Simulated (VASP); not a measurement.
# KMgF3 (cubic perovskite) (Pm-3m) in VASP: elastic constants with LDA

Aim: the elastic constants of KMgF3 (cubic perovskite) with LDA.

Program: VASP 6.6.1. These are calculated values, not measurements. Logs are shortened: lines on timing, memory, paths and dates and some standing lists are left out, and cuts for length are marked.

### 1 The cell of the first run

Symmetry: Pm-3m, No. 221, cubic system. Conventional cell: a = 3.908 Å, b = 3.908 Å, c = 3.908 Å, α = 90.00°, β = 90.00°, γ = 90.00°. Within 3.6 Å of K (site symmetry m-3m) lie 12 F at 2.76 Å and 8 Mg at 3.38 Å. Mg (site symmetry m-3m) has 6 F at 1.95 Å within 2.6 Å. F (site symmetry 4/mmm) has 2 Mg at 1.95 Å within 2.6 Å.

### 2 Elastic constants, LDA

The input, INCAR:

```
SYSTEM = KMgF3
PREC = Accurate
ENCUT = 600
EDIFF = 1E-8
ISMEAR = 0
SIGMA = 0.01
LREAL = .False.
LASPH = .True.
NELM = 80
ALGO = Normal
ISIF = 3
LWAVE = .False.
LCHARG = .False.
GGA = CA
IBRION = 6
NFREE = 2
POTIM = 0.015
NSW = 1
```

The input, KPOINTS:

```
Automatic mesh
0
Gamma
  6 6 6
  0 0 0
```

The input, POSCAR:

```
KMgF3
1.0
    3.9082660993      0.0000000000      0.0000000000
    0.0000000000      3.9082660993      0.0000000000
    0.0000000000      0.0000000000      3.9082660993
K Mg F
1 1 3
Direct
    0.5000000000      0.5000000000      0.5000000000
    0.0000000000      0.0000000000      0.0000000000
    0.5000000000      0.0000000000      0.0000000000
    0.0000000000      0.5000000000      0.0000000000
    0.0000000000      0.0000000000      0.5000000000
```

Potentials or basis: VASP PAW LDA potentials, release 64 (K_sv, Mg, F).

The run is started by

```console
$ cat potpaw_LDA.64/K_sv/POTCAR potpaw_LDA.64/Mg/POTCAR potpaw_LDA.64/F/POTCAR > POTCAR
$ mpirun -np 1 vasp_std > vasp.out
```

OUTCAR:

```text
SYSTEM = KMgF3
   PREC = Accurate
   ENCUT = 600
   EDIFF = 1E-8
   ISMEAR = 0
   LREAL = .False.
   LASPH = .True.
   NELM = 80
   ISIF = 3
   GGA = CA
   IBRION = 6
   NFREE = 2
   POTIM = 0.015
   NSW = 1

 ion  position               nearest neighbor table
   1  0.500  0.500  0.500-   3 2.76   4 2.76   5 2.76   3 2.76   4 2.76   3 2.76   5 2.76   3 2.76
                             4 2.76   5 2.76   4 2.76   5 2.76   2 3.38   2 3.38   2 3.38   2 3.38
   2  0.000  0.000  0.000-   3 1.95   4 1.95   5 1.95   5 1.95   4 1.95   3 1.95   1 3.38   1 3.38
                             1 3.38   1 3.38   1 3.38   1 3.38   1 3.38   1 3.38
   3  0.500  0.000  0.000-   2 1.95   2 1.95   1 2.76   1 2.76   1 2.76   1 2.76
   4  0.000  0.500  0.000-   2 1.95   2 1.95   1 2.76   1 2.76   1 2.76   1 2.76
   5  0.000  0.000  0.500-   2 1.95   2 1.95   1 2.76   1 2.76   1 2.76   1 2.76

  LATTYP: Found a simple cubic cell.
 ALAT       =     3.9082660993

  Lattice vectors:

 A1 = (   3.9082660993,   0.0000000000,   0.0000000000)
 A2 = (   0.0000000000,   3.9082660993,   0.0000000000)
 A3 = (   0.0000000000,   0.0000000000,   3.9082660993)

Analysis of symmetry for initial positions (statically):
=====================================================================
 Subroutine PRICEL returns:
 Original cell was already a primitive cell.

 Routine SETGRP: Setting up the symmetry group for a
 simple cubic supercell.

 Subroutine GETGRP returns: Found 48 space group operations
 (whereof 48 operations were pure point group operations)
 out of a pool of 48 trial point group operations.

The static configuration has the point symmetry O_h .

Analysis of symmetry for dynamics (positions and initial velocities):
=====================================================================
 Subroutine PRICEL returns:
 Original cell was already a primitive cell.

 Routine SETGRP: Setting up the symmetry group for a
 simple cubic supercell.

 Subroutine GETGRP returns: Found 48 space group operations
 (whereof 48 operations were pure point group operations)
 out of a pool of 48 trial point group operations.

The dynamic configuration has the point symmetry O_h .

 Subroutine INISYM returns: Found 48 space group operations
 (whereof 48 operations are pure point group operations),
 and found     1 'primitive' translations

----------------------------------------------------------------------------------------

                                     Primitive cell

  volume of cell :      59.6970

  direct lattice vectors                    reciprocal lattice vectors
     3.908266099  0.000000000  0.000000000     0.255867941  0.000000000  0.000000000
     0.000000000  3.908266099  0.000000000     0.000000000  0.255867941  0.000000000
     0.000000000  0.000000000  3.908266099     0.000000000  0.000000000  0.255867941

  length of vectors
     3.908266099  3.908266099  3.908266099     0.255867941  0.255867941  0.255867941

  position of ions in fractional coordinates (direct lattice)
     0.500000000  0.500000000  0.500000000
     0.000000000  0.000000000  0.000000000
     0.500000000  0.000000000  0.000000000
     0.000000000  0.500000000  0.000000000
     0.000000000  0.000000000  0.500000000

  ion indices of the primitive-cell ions
   primitive index   ion index
[... 121 lines left out ...]

  energy without entropy =      -27.13817136  energy(sigma->0) =      -27.13817136

------------------------ aborting loop because EDIFF is reached ----------------------------------------

  FORCE on cell =-STRESS in cart. coord.  units (eV):
  Direction    XX          YY          ZZ          XY          YZ          ZX
  --------------------------------------------------------------------------------------
  -------------------------------------------------------------------------------------
  Total       -0.3652805     -0.3652805     -0.3652805      0.0000000      0.0000000     -0.0000000
  in kB       -9.8035807     -9.8035807     -9.8035807      0.0000000      0.0000000     -0.0000000
  external PRESSURE =      -9.8035807 kB  Pullay stress =       0.0000000 kB
[... 98 lines left out ...]
  FREE ENERGIE OF THE ION-ELECTRON SYSTEM (eV)
  ---------------------------------------------------
  free  energy   TOTEN  =       -27.1363731446 eV

  energy  without entropy=      -27.1363731446  energy(sigma->0) =      -27.13637314

[... ionic steps 4 to 18 ...]

--------------------------------------- Ionic step       19  -------------------------------------------

 number of electron      31.9999961 magnetization

------------------------ aborting loop because EDIFF is reached ----------------------------------------
[... 73 lines left out ...]
--------------------------------------- Ionic step       21  -------------------------------------------

 number of electron      31.9999961 magnetization

 Free energy of the ion-electron system (eV)
  ---------------------------------------------------
  ext. energy  EPLUGINS =         0.00000000
  ---------------------------------------------------
  free energy    TOTEN  =       -27.13785320 eV

  energy without entropy =      -27.13785320  energy(sigma->0) =      -27.13785320

 E-fermi :  -1.5420     XC(G=0): -10.7074

 val. band max:       -1.6842178831   @ k =   0.5000   0.5000   0.5000
 cond. band min:       5.7352304609   @ k =   0.0000   0.0000   0.0000
 fundamental gap:      7.4194483441
 Fermi energy:        -1.5419639527

 k-point     1 :       0.0000    0.0000    0.0000
  band No.  band energies     occupation
      1     -26.7494      2.00000
      2     -21.5735      2.00000
      3     -20.7947      2.00000
      4     -20.7945      2.00000
      5     -10.5031      2.00000
      6     -10.5031      2.00000
[... 541 lines left out ...]
     19       9.1399      0.00000
     20      10.9733      0.00000

 [... further k-points ...]

------------------------ aborting loop because EDIFF is reached ----------------------------------------

  FORCE on cell =-STRESS in cart. coord.  units (eV):
  Direction    XX          YY          ZZ          XY          YZ          ZX
  --------------------------------------------------------------------------------------
  -------------------------------------------------------------------------------------
  Total       -0.3645081     -0.3638630     -0.3635409      0.0000000      0.0000000      0.0000000
  in kB       -9.7828487     -9.7655356     -9.7568905      0.0000000      0.0000000      0.0000000
  external PRESSURE =      -9.7684249 kB  Pullay stress =       0.0000000 kB
[... 20 lines left out ...]
  FREE ENERGIE OF THE ION-ELECTRON SYSTEM (eV)
  ---------------------------------------------------
  free  energy   TOTEN  =       -27.1378532033 eV

  energy  without entropy=      -27.1378532033  energy(sigma->0) =      -27.13785320

 INTERNAL STRAIN TENSORS FROM STRAINED CELLS
 ============================================

 INTERNAL STRAIN TENSOR FOR ION    1 for displacements in x,y,z  (eV/Angst):
          X           Y           Z          XY          YZ          ZX
  --------------------------------------------------------------------------------
  x     0.00000     0.00000     0.00000     0.00000     0.00000    -0.00000
  y     0.00000     0.00000     0.00000     0.00000     0.00000     0.00000
  z     0.00000     0.00000     0.00000     0.00000    -0.00000     0.00000

 INTERNAL STRAIN TENSORS FROM DISPLACED ATOMS
 ============================================

 INTERNAL STRAIN TENSOR FOR ION    1 for displacements in x,y,z  (eV/Angst):
          X           Y           Z          XY          YZ          ZX
  --------------------------------------------------------------------------------
  x     0.00000     0.00000     0.00000     0.00000     0.00000     0.00000
  y     0.00000     0.00000     0.00000     0.00000     0.00000     0.00000
  z     0.00000     0.00000     0.00000     0.00000     0.00000     0.00000

 INTERNAL STRAIN TENSOR FOR ION    5 for displacements in x,y,z  (eV/Angst):
          X           Y           Z          XY          YZ          ZX
  --------------------------------------------------------------------------------
  x     0.00000     0.00000     0.00000     0.00000     0.00000     0.00000
  y     0.00000     0.00000     0.00000     0.00000     0.00000     0.00000
  z     0.00000     0.00000     0.00000     0.00000     0.00000     0.00000

 Eigenvectors and eigenvalues of the dynamical matrix
 ----------------------------------------------------

   1 f  =   15.568590 THz    97.820337 2PiTHz  519.312270 cm-1    64.386487 meV
             X         Y         Z           dx          dy          dz
      1.954133  1.954133  1.954133    -0.000000   -0.000000    0.016977
      0.000000  0.000000  0.000000     0.000000    0.000000   -0.579468
      1.954133  0.000000  0.000000    -0.000000    0.000000   -0.087615
      0.000000  1.954133  0.000000     0.000000   -0.000000   -0.087615
      0.000000  0.000000  1.954133     0.000000    0.000000    0.805342
[... 105 lines left out ...]
  15 f/i=    0.012248 THz     0.076956 2PiTHz    0.408549 cm-1     0.050654 meV
             X         Y         Z           dx          dy          dz
      1.954133  1.954133  1.954133    -0.019244   -0.567641   -0.013126
      0.000000  0.000000  0.000000    -0.015223   -0.449036   -0.010383
      1.954133  0.000000  0.000000    -0.013481   -0.397702   -0.009196
      0.000000  1.954133  0.000000    -0.013483   -0.397663   -0.009196
      0.000000  0.000000  1.954133    -0.013483   -0.397702   -0.009195

--------------------------------------------------------------------------------------------------------

 ELASTIC MODULI CONTR FROM IONIC RELAXATION (kBar)
 Direction    XX          YY          ZZ          XY          YZ          ZX
 --------------------------------------------------------------------------------
 XX           0.0000      0.0000      0.0000      0.0000      0.0000      0.0000
 YY           0.0000      0.0000      0.0000      0.0000      0.0000      0.0000
 ZZ           0.0000      0.0000      0.0000      0.0000      0.0000      0.0000
 XY           0.0000      0.0000      0.0000      0.0000      0.0000      0.0000
 YZ           0.0000      0.0000      0.0000      0.0000      0.0000      0.0000
 ZX           0.0000      0.0000      0.0000      0.0000      0.0000      0.0000
 --------------------------------------------------------------------------------

 TOTAL ELASTIC MODULI (kBar)
 Direction    XX          YY          ZZ          XY          YZ          ZX
 --------------------------------------------------------------------------------
 XX        1651.3833    448.0327    448.0327      0.0000      0.0000      0.0000
 YY         448.0327   1651.3833    448.0327      0.0000      0.0000      0.0000
 ZZ         448.0327    448.0327   1651.3833      0.0000     -0.0000      0.0000
 XY           0.0000      0.0000      0.0000    493.7838      0.0000      0.0000
 YZ           0.0000      0.0000     -0.0000      0.0000    493.7838      0.0000
 ZX           0.0000      0.0000      0.0000      0.0000      0.0000    493.7838
 --------------------------------------------------------------------------------
```

Wall time 4.9 min (1 thread of Intel Xeon 6975P-C (Granite Rapids), shared host); peak memory 0.29 GiB.

Results:

- Elastic constants C11, C12, C44: 164, 44, 49 GPa
- Voigt bulk modulus: 84 GPa
- Highest phonon frequency at Γ, LO-TO splitting left out: 519 cm⁻¹

Phonon frequencies in cm⁻¹ (negative: imaginary):
```
              q point                                            frequencies
(0.000, 0.000, 0.000)  0 0 0 161 161 161 186 186 186 286 286 286 519 519 519
```

Elastic tensor in Voigt notation (GPa, in the Cartesian axes of the cell as first typed):
```
164  44  44   0   0   0
 44 164  44   0   0   0
 44  44 164   0   0   0
  0   0   0  49   0   0
  0   0   0   0  49   0
  0   0   0   0   0  49
```

Clamped-ion elastic tensor (GPa):
```
164  44  44   0   0   0
 44 164  44   0   0   0
 44  44 164   0   0   0
  0   0   0  49   0   0
  0   0   0   0  49   0
  0   0   0   0   0  49
```

Pressure term: the cell is under a tension of 0.98 GPa (a pressure of −0.98 GPa), the mean of the first three numbers on OUTCAR's first "in kB" line. By convention, VASP's IBRION = 6 tables give the curvature of the energy in logarithmic strain, while the moduli and stability follow from the slopes of stress against strain. In a stressed cell the two differ by the pressure in the nine constants of the upper-left block (C11, C12, …, C33). So 0.98 GPa was taken from those nine, and the others, such as C44, are unchanged. That makes C11 164 GPa in place of 165, and the Voigt bulk modulus 84 GPa in place of 85. The table in the OUTCAR excerpt is as VASP printed it.
